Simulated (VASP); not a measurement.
# HC20 in VASP: a series of runs

The runs below take HC20 through single point, with LDA.

Everything below comes from runs of VASP 6.6.1. Logs are shortened: lines on timing, memory, paths and dates and some standing lists are left out, and cuts for length are marked.

### Step 1. The cell of the first run

The cell holds a slab with vacuum, 42 atoms: a = 7.202 Å, b = 8.468 Å, c = 22.792 Å, α = 90.00°, β = 90.00°, γ = 113.08°.

### Step 2. Single point, LDA

The input, INCAR:

```
SYSTEM = HC20
PREC = Accurate ; ENCUT = 520
EDIFF = 1E-6 ; ISMEAR = 0
SIGMA = 0.05 ; LREAL = Auto
LASPH = .True. ; NELM = 60
ALGO = Normal ; ISIF = 2
LWAVE = .False. ; LCHARG = .False.
LDIPOL = .True. ; IDIPOL = 3
DIPOL = 0.5 0.5 0.290 ; GGA = CA
NBANDS = 108 ; LUSENCCL = .False.
```

The input, KPOINTS:

```
Automatic mesh
0
Gamma
  4 4 1
  0 0 0
```

The input, POSCAR:

```
HC20
1.0
    7.2015518731      0.0000000000      0.0000000000
   -3.3194130427      7.7907812636      0.0000000000
    0.0000000000      0.0000000000     22.7916832250
C H
40 2
Direct
    0.2501129010      0.1667043003      0.1755026147
    0.2501129010      0.6667043003      0.1755026147
    0.7501129009      0.1667043003      0.1755026147
    0.7501129009      0.6667043003      0.1755026147
    0.2498870990      0.3332956997      0.1755026147
    0.2498870990      0.8332956997      0.1755026147
    0.7498870990      0.3332956997      0.1755026147
    0.7498870990      0.8332956997      0.1755026147
    0.2501129010      0.4167043003      0.2291325538
    0.2501129010      0.9167043003      0.2291325538
    0.7501129009      0.4167043003      0.2291325538
    0.7501129009      0.9167043003      0.2291325538
    0.2498870990      0.0832956997      0.2291325538
    0.2498870991      0.5832956997      0.2291325538
    0.7498870990      0.0832956997      0.2291325538
    0.7498870990      0.5832956997      0.2291325538
    0.2500458055      0.1676520614      0.2827258575
    0.2500458055      0.6676520614      0.2827258575
    0.7500458055      0.1676520614      0.2827258575
    0.7500458055      0.6676520614      0.2827258575
    0.2499541945      0.3323479386      0.2827258575
    0.2499541945      0.8323479386      0.2827258575
    0.7499541945      0.3323479386      0.2827258575
    0.7499541945      0.8323479386      0.2827258575
    0.2500622594      0.4183368654      0.3365410697
    0.2500622594      0.9183368654      0.3365410697
    0.7500622594      0.4183368654      0.3365410697
    0.7500622594      0.9183368654      0.3365410697
    0.2499377406      0.0816631346      0.3365410697
    0.2499377406      0.5816631346      0.3365410697
    0.7499377406      0.0816631346      0.3365410697
    0.7499377406      0.5816631346      0.3365410697
    0.2501903787      0.1771682769      0.3857408485
    0.2501903787      0.6771682769      0.3857408485
    0.7501903787      0.1771682769      0.3857408485
    0.7501903787      0.6771682769      0.3857408485
    0.2498096213      0.3228317231      0.3857408485
    0.2498096213      0.8228317231      0.3857408485
    0.7498096213      0.3228317231      0.3857408485
    0.7498096213      0.8228317231      0.3857408485
    0.9998096213      0.2844540147      0.4476055201
    0.9998096213      0.3612094315      0.4476055201
```

Potentials or basis: VASP PAW LDA potentials, release 64 (C, H).

Run with:

```bash
$ cat potpaw_LDA.64/C/POTCAR potpaw_LDA.64/H/POTCAR > POTCAR
$ mpirun -np 1 vasp_std > vasp.out
```

OUTCAR:

```text
SYSTEM = HC20
   PREC = Accurate
   ENCUT = 520
   EDIFF = 1E-6
   ISMEAR = 0
   LREAL = Auto
   LASPH = .True.
   NELM = 60
   ISIF = 2
   GGA = CA

 ion  position               nearest neighbor table
   1  0.250  0.167  0.176-   5 1.41  13 1.41
   2  0.250  0.667  0.176-   6 1.41  14 1.41
   3  0.750  0.167  0.176-   7 1.41  15 1.41
   4  0.750  0.667  0.176-   8 1.41  16 1.41
   5  0.250  0.333  0.176-   1 1.41   9 1.41
   6  0.250  0.833  0.176-   2 1.41  10 1.41
   7  0.750  0.333  0.176-   3 1.41  11 1.41
   8  0.750  0.833  0.176-   4 1.41  12 1.41
   9  0.250  0.417  0.229-  14 1.41   5 1.41  21 1.41
  10  0.250  0.917  0.229-  13 1.41   6 1.41  22 1.41
  11  0.750  0.417  0.229-  16 1.41   7 1.41  23 1.41
  12  0.750  0.917  0.229-  15 1.41   8 1.41  24 1.41
  13  0.250  0.083  0.229-  10 1.41   1 1.41  17 1.41
  14  0.250  0.583  0.229-   9 1.41   2 1.41  18 1.41
[... 16 lines left out ...]
  31  0.750  0.082  0.337-  35 1.38  28 1.38  19 1.43
  32  0.750  0.582  0.337-  36 1.38  27 1.38  20 1.43
  33  0.250  0.177  0.386-  37 1.23  29 1.38
  34  0.250  0.677  0.386-  38 1.23  30 1.38
  35  0.750  0.177  0.386-  39 1.23  31 1.38
  36  0.750  0.677  0.386-  40 1.23  32 1.38
  37  0.250  0.323  0.386-  33 1.23  25 1.38
  38  0.250  0.823  0.386-  34 1.23  26 1.38
  39  0.750  0.323  0.386-  35 1.23  27 1.38
  40  0.750  0.823  0.386-  36 1.23  28 1.38
  41  1.000  0.284  0.448-  42 0.65
  42  1.000  0.361  0.448-  41 0.65

  LATTYP: Found a simple monoclinic cell.
 ALAT       =     7.2015518731
 B/A-ratio  =     3.1648294182
 C/A-ratio  =     1.1759212235
 COS(beta)  =    -0.3919737412

  Lattice vectors:

 A1 = (   7.2015518731,   0.0000000000,   0.0000000000)
 A2 = (   0.0000000000,   0.0000000000, -22.7916832250)
 A3 = (  -3.3194130427,   7.7907812636,   0.0000000000)

Analysis of symmetry for initial positions (statically):
=====================================================================
 Subroutine PRICEL returns:
 Original cell was already a primitive cell.

 Routine SETGRP: Setting up the symmetry group for a
 simple monoclinic supercell.

 Subroutine GETGRP returns: Found  1 space group operations
 (whereof  1 operations were pure point group operations)
 out of a pool of  4 trial point group operations.

The static configuration has the point symmetry C_1 .

Analysis of symmetry for dynamics (positions and initial velocities):
=====================================================================
 Subroutine PRICEL returns:
 Original cell was already a primitive cell.

 Routine SETGRP: Setting up the symmetry group for a
 simple monoclinic supercell.

 Subroutine GETGRP returns: Found  1 space group operations
 (whereof  1 operations were pure point group operations)
 out of a pool of  4 trial point group operations.

The dynamic configuration has the point symmetry C_1 .

 Subroutine INISYM returns: Found  1 space group operations
 (whereof  1 operations are pure point group operations),
 and found     1 'primitive' translations

----------------------------------------------------------------------------------------

                                     Primitive cell

  volume of cell :    1278.7437

  direct lattice vectors                    reciprocal lattice vectors
     7.201551873  0.000000000  0.000000000     0.138858960  0.059163545 -0.000000000
    -3.319413043  7.790781264  0.000000000     0.000000000  0.128356832  0.000000000
     0.000000000  0.000000000 22.791683225     0.000000000 -0.000000000  0.043875654

  length of vectors
     7.201551873  8.468457690 22.791683225     0.150937523  0.128356832  0.043875654

  position of ions in fractional coordinates (direct lattice)
     0.250112901  0.166704300  0.175502615
     0.250112901  0.666704300  0.175502615
     0.750112901  0.166704300  0.175502615
     0.750112901  0.666704300  0.175502615
     0.249887099  0.333295700  0.175502615
     0.249887099  0.833295700  0.175502615
[... 34 lines left out ...]
     0.999809621  0.284454015  0.447605520
     0.999809621  0.361209432  0.447605520

  ion indices of the primitive-cell ions
   primitive index   ion index
                 1           1
                 2           2
                 3           3
                 4           4
                 5           5
                 6           6
[... 34 lines left out ...]
                41          41
                42          42

----------------------------------------------------------------------------------------

 KPOINTS: Automatic mesh

Automatic generation of k-mesh.
 Grid dimensions read from file:
 generate k-points for:    4    4    1

 Generating k-lattice:

  Cartesian coordinates                     Fractional coordinates (reciprocal lattice)
     0.034714740  0.014790886 -0.000000000     0.250000000 -0.000000000  0.000000000
     0.000000000  0.032089208  0.000000000     0.000000000  0.250000000  0.000000000
     0.000000000 -0.000000000  0.043875654     0.000000000  0.000000000  1.000000000

  Length of vectors
     0.037734381  0.032089208  0.043875654

  Shift w.r.t. Gamma in fractional coordinates (k-lattice)
     0.000000000  0.000000000  0.000000000

 Subroutine IBZKPT returns following result:
 ===========================================

 Found     10 irreducible k-points:

 Following reciprocal coordinates:
            Coordinates               Weight
  0.000000  0.000000  0.000000      1.000000
  0.250000  0.000000  0.000000      2.000000
  0.500000  0.000000  0.000000      1.000000
  0.000000  0.250000  0.000000      2.000000
  0.250000  0.250000  0.000000      2.000000
  0.500000  0.250000  0.000000      2.000000
 -0.250000  0.250000  0.000000      2.000000
  0.000000  0.500000  0.000000      1.000000
  0.250000  0.500000  0.000000      2.000000
  0.500000  0.500000  0.000000      1.000000
   k-points           NKPTS =     10   k-points in BZ     NKDIM =     10   number of bands    NBANDS=    108
   number of dos      NEDOS =    301   number of ions     NIONS =     42
   total plane-waves  NPLWV = 622080
   dimension x,y,z NGX =    54 NGY =   64 NGZ =  180
   dimension x,y,z NGXF=   108 NGYF=  128 NGZF=  360
   ions per type =              40   2
   NGX,Y,Z   is equivalent  to a cutoff of  12.47, 12.56, 13.13 a.u.
   NGXF,Y,Z  is equivalent  to a cutoff of  24.93, 25.13, 26.26 a.u.
 SYSTEM =  HC20
   PREC   = accura    normal or accurate (medium, high low for compatibility)
   ISTART =      0    job   : 0-new  1-cont  2-samecut
   ICHARG =      2    charge: 1-file 2-atom 10-const
   ISPIN  =      1    spin polarized calculation?
   LNONCOLLINEAR =      F non collinear calculations
   LSORBIT =      F    spin-orbit coupling
   LASPH  =      T    aspherical Exc in radial PAW
   ENCUT  =  520.0 eV  38.22 Ry    6.18 a.u.  13.39 15.75 42.38*2*pi/ulx,y,z
   NELM   =     60;   NELMIN=  2; NELMDL= -5     # of ELM steps
   EDIFF  = 0.1E-05   stopping-criterion for ELM
   LREAL  =      T    real-space projection
   EDIFFG = 0.1E-04   stopping-criterion for IOM
   NSW    =      0    number of steps for IOM
[... 5 lines left out ...]
   TEBEG  =    0.0;   TEEND  =   0.0 temperature during run
   PSTRESS=    0.0 pullay stress
   NELECT =     162.0000    total number of electrons
   NUPDOWN=      -1.0000    fix difference up-down
   EMIN   =  10.00;   EMAX   =-10.00  energy-range for DOS
   EFERMI =   0.00;   METHOD = LEGACY
   ISMEAR =     0;   SIGMA  =   0.05  broadening in eV -4-tet -1-fermi 0-gaus
   EFERMI_NEDOS =   21; number of points for ismear=-14 and -15
   IALGO  =     38    algorithm
   IMIX   =      4    mixing-type and parameters
     AMIX     =   0.40;   BMIX     =  1.00
     AMIX_MAG =   1.60;   BMIX_MAG =  1.00
  volume/ion in A,a.u.               =      30.45       205.46
  Fermi-wavevector in a.u.,A,eV,Ry     =   0.822215  1.553761  9.198046  0.676037
  Thomas-Fermi vector in A             =   1.933511
   LORBIT       =      0    0 simple, 1 ext, 2 COOP (PROOUT), +10 PAW based schemes
   GGA     = CA    functional components
   LHFCALC =     F    Hartree Fock is set to
   AEXX    =    0.0000 exact exchange contribution
   IVDW    =     0    specifies the selected vdW correction
   LEPSILON=     F    determine dielectric tensor
   LRPA    =     F    only Hartree local field effects (RPA)
 non-spin polarized calculation
 Gauss-broadening in eV      SIGMA  =   0.05
  energy-cutoff  :      520.00
  volume of cell :     1278.74
 maximum number of plane-waves:     34461
 NGX is ok and might be reduce to    54

 dipolmoment           0.000000      0.000000      0.212935 electrons x Angstroem

 number of electron     162.0000011 magnetization

 dipolmoment           0.000000      0.000000     -0.310110 electrons x Angstroem

 Free energy of the ion-electron system (eV)
  ---------------------------------------------------
  ext. energy  EPLUGINS =         0.00000000
  ---------------------------------------------------
  free energy    TOTEN  =      -368.91140958 eV

  energy without entropy =     -368.89546249  energy(sigma->0) =     -368.90343603

 E-fermi :  -3.3307     XC(G=0):  -3.7683

 val. band max:       -3.3377531891   @ k =   0.5000   0.2500   0.0000
 cond. band min:      -3.3192776151   @ k =  -0.2500   0.2500   0.0000
 fundamental gap:      0.0184755740
 Fermi energy:        -3.3307316006

 k-point     1 :       0.0000    0.0000    0.0000
  band No.  band energies     occupation
      1     -22.1010      2.00000
      2     -21.7714      2.00000
      3     -20.7118      2.00000
      4     -20.5641      2.00000
      5     -20.4352      2.00000
      6     -20.2844      2.00000
[... 85 lines left out ...]
     92      -1.2601      0.00000
     93      -1.0617      0.00000

 k-point     2 :       0.2500    0.0000    0.0000
  band No.  band energies     occupation
      1     -22.0556      2.00000
      2     -21.8228      2.00000
      3     -20.7147      2.00000
      4     -20.6121      2.00000
      5     -20.3867      2.00000
      6     -20.2777      2.00000
[... 853 lines left out ...]
     92      -0.4292      0.00000
     93      -0.4096      0.00000
 [bands above 93 left out]

------------------------ aborting loop because EDIFF is reached ----------------------------------------

 vacuum level on the upper side and lower side of the slab       (xc-potential included)        -0.593         0.381

  FORCE on cell =-STRESS in cart. coord.  units (eV):
  Direction    XX          YY          ZZ          XY          YZ          ZX
  --------------------------------------------------------------------------------------
  -------------------------------------------------------------------------------------
  Total        1.6001664     -1.6616869     -7.7542916      0.3832578      0.7014359      1.1318199
  in kB        2.0048978     -2.0819787     -9.7155906      0.4801955      0.8788506      1.4180920
  external PRESSURE =      -3.2642238 kB  Pullay stress =       0.0000000 kB

 VOLUME and BASIS-vectors are now :
 -----------------------------------------------------------------------------
  energy-cutoff  :      520.00
  volume of cell :     1278.74
      direct lattice vectors                 reciprocal lattice vectors
     7.201551873  0.000000000  0.000000000     0.138858960  0.059163545 -0.000000000
    -3.319413043  7.790781264  0.000000000     0.000000000  0.128356832  0.000000000
     0.000000000  0.000000000 22.791683225     0.000000000 -0.000000000  0.043875654

 POSITION                                       TOTAL-FORCE (eV/Angst)
 -----------------------------------------------------------------------------------
      1.24784      1.29876      4.00000        -2.642530      6.297812      1.112508
     -0.41187      5.19415      4.00000        -2.714673      6.282019      1.128717
      4.84862      1.29876      4.00000        -2.666919      6.277048      1.105209
      3.18891      5.19415      4.00000        -2.689392      6.277436      1.116537
      0.69323      2.59663      4.00000         2.633545     -6.307916      1.127097
     -0.96648      6.49202      4.00000         2.722665     -6.267056      1.111095
[... 34 lines left out ...]
      6.25596      2.21612     10.20168         2.556006     -4.662280      0.505354
      6.00118      2.81410     10.20168        -1.700198      5.231256      0.539701
 -----------------------------------------------------------------------------------
    total drift:                                0.000056      0.000147     -0.043830

  FREE ENERGIE OF THE ION-ELECTRON SYSTEM (eV)
  ---------------------------------------------------
  free  energy   TOTEN  =      -368.9114095813 eV

  energy  without entropy=     -368.8954624866  energy(sigma->0) =     -368.90343603

 vacuum level on the upper side and lower side of the slab         2.254         3.249
```

It took 4.4 min on 1 × NVIDIA H100 80GB with 1 thread of AMD EPYC 7R13 (Zen 3), shared host; peak memory 2.2 GiB.

Results:

```
Free energy            : -368.9114 eV
Largest force          : 6.936 eV/Å
Band gap on the k mesh : 0.02 eV (least direct gap 0.02 eV)
```

Forces on the atoms (eV/Å):
```
C   -2.643  6.298  1.113
C   -2.715  6.282  1.129
C   -2.667  6.277  1.105
C   -2.689  6.277  1.117
C    2.634 -6.308  1.127
C    2.723 -6.267  1.111
C    2.667 -6.280  1.101
C    2.683 -6.281  1.123
C   -0.151  0.397 -1.196
C   -0.180  0.394 -1.200
C   -0.153  0.395 -1.171
C   -0.178  0.391 -1.209
C    0.145 -0.387 -1.192
C    0.175 -0.395 -1.196
C    0.177 -0.381 -1.180
C    0.168 -0.399 -1.202
C    0.005 -0.063 -0.012
C   -0.007 -0.010  0.002
C    0.023  0.049 -0.038
C    0.006 -0.015  0.024
C   -0.006  0.015  0.013
C   -0.006 -0.005  0.021
C    0.063 -0.011 -0.044
C   -0.009  0.014  0.032
C   -0.044  0.025  0.051
C   -0.006  0.036  0.018
C    0.003 -0.042  0.091
C   -0.020 -0.040 -0.002
C    0.023  0.116 -0.022
C    0.033 -0.028  0.008
C   -0.007  0.040  0.088
C   -0.036  0.000  0.007
C    0.125 -0.307  0.118
C    0.053 -0.114  0.095
C   -0.467 -0.462 -0.434
C    0.075 -0.157  0.051
C    0.150  0.083 -0.139
C   -0.074  0.101  0.026
C   -0.661  0.031 -0.432
C   -0.067  0.164  0.053
H    2.556 -4.662  0.505
H   -1.700  5.231  0.540
```

Levels at points of the mesh, in eV from the valence-band top:
```tsv
k point	band 79	band 80	band 81	band 82	band 83	band 84
(0.00, 0.00, 0.00)	-0.82	-0.20	0.00	0.04	0.50	0.61
(0.50, 0.00, 0.00)	-0.95	-0.13	-0.10	0.16	0.21	0.75
(0.00, 0.50, 0.00)	-1.09	-1.08	-1.07	0.61	0.63	0.66
(0.50, 0.50, 0.00)	-1.12	-0.79	-0.78	0.49	0.53	0.76
```

### Step 3. Single point, LDA

The input, INCAR:

```
SYSTEM = HC20
PREC = Accurate ; ENCUT = 520
EDIFF = 1E-6 ; ISMEAR = 0
SIGMA = 0.05 ; LREAL = Auto
LASPH = .True. ; NELM = 60
ALGO = Normal ; ISIF = 2
LWAVE = .False. ; LCHARG = .True.
LDIPOL = .True. ; IDIPOL = 3
DIPOL = 0.5 0.5 0.288 ; GGA = CA
LELF = .True. ; LVHAR = .True.
LVACPOTAV = .True. ; NBANDS = 108
LUSENCCL = .False.
```

The input, KPOINTS:

```
regular mesh
0
Gamma
  4 4 1
  0 0 0
```

POSCAR, as its differences from that of step 2:

```diff
@@ -48,3 +48,3 @@
     0.7498096213      0.8228317231      0.3857408485
-    0.9998096213      0.2844540147      0.4476055201
-    0.9998096213      0.3612094315      0.4476055201
+    0.9998096213      0.2785497518      0.4054848926
+    0.9998096213      0.3671136943      0.4054848926
```

Potentials or basis: VASP PAW LDA potentials, release 64 (C, H).

Run with:

```bash
$ cat potpaw_LDA.64/C/POTCAR potpaw_LDA.64/H/POTCAR > POTCAR
$ mpirun -np 1 vasp_std > vasp.out
```

Run time: 3.8 min. Hardware: 1 × NVIDIA H100 80GB with 1 thread of AMD EPYC 7R13 (Zen 3), shared host; peak memory 2.3 GiB.

It converged, with:

| Property | Result |
| --- | --- |
| Free energy | -367.7692 eV |
| Largest force | 6.999 eV/Å |
| Band gap on the k mesh | 0.06 eV (least direct gap 0.09 eV) |

Forces on the atoms (eV/Å):
```
C   -2.664  6.302  1.108
C   -2.760  6.306  1.142
C   -2.743  6.354  1.048
C   -2.629  6.315  1.139
C    2.608 -6.305  1.124
C    2.774 -6.273  1.125
C    2.727 -6.358  1.039
C    2.650 -6.310  1.135
C   -0.140  0.376 -1.246
C   -0.162  0.355 -1.215
C   -0.143  0.367 -1.099
C   -0.202  0.376 -1.221
C    0.120 -0.334 -1.125
C    0.182 -0.388 -1.167
C    0.178 -0.351 -1.096
C    0.116 -0.413 -1.229
C    0.021 -0.191 -0.170
C   -0.040 -0.028 -0.074
C    0.040  0.211 -0.236
C    0.025 -0.047  0.081
C    0.035  0.263  0.090
C   -0.010 -0.019 -0.008
C    0.183 -0.125 -0.216
C   -0.007  0.054  0.086
C    0.608  0.262 -0.887
C    0.015  0.038  0.013
C   -0.109 -0.037  0.199
C    0.002 -0.126  0.041
C    0.167  0.372 -0.012
C    0.141 -0.220 -0.054
C   -0.129 -0.035  0.197
C   -0.082  0.055  0.030
C    0.536 -1.640  0.315
C    0.032 -0.334  0.221
C   -0.832 -2.377 -0.481
C    0.091 -0.251  0.086
C   -0.855  0.965 -0.051
C   -0.152  0.256  0.064
C   -2.192  1.095 -0.548
C   -0.093  0.249  0.057
H    2.038 -0.404  0.836
H    0.653  1.993  0.960
```

Levels at points of the mesh, in eV from the valence-band top:
```
           k point  band 78  band 79  band 80  band 81  band 82  band 83  band 84  band 85
(0.00, 0.00, 0.00)    -0.90    -0.81    -0.23     0.00     0.19     0.34     0.55     0.66
(0.50, 0.00, 0.00)    -0.96    -0.76    -0.19    -0.08     0.09     0.37     0.58     0.99
(0.00, 0.50, 0.00)    -1.09    -1.08    -1.07    -0.51     0.46     0.63     0.66     0.74
(0.50, 0.50, 0.00)    -1.17    -0.83    -0.82    -0.49     0.38     0.56     0.72     0.82
```

(Continued in part 2 of 3.)
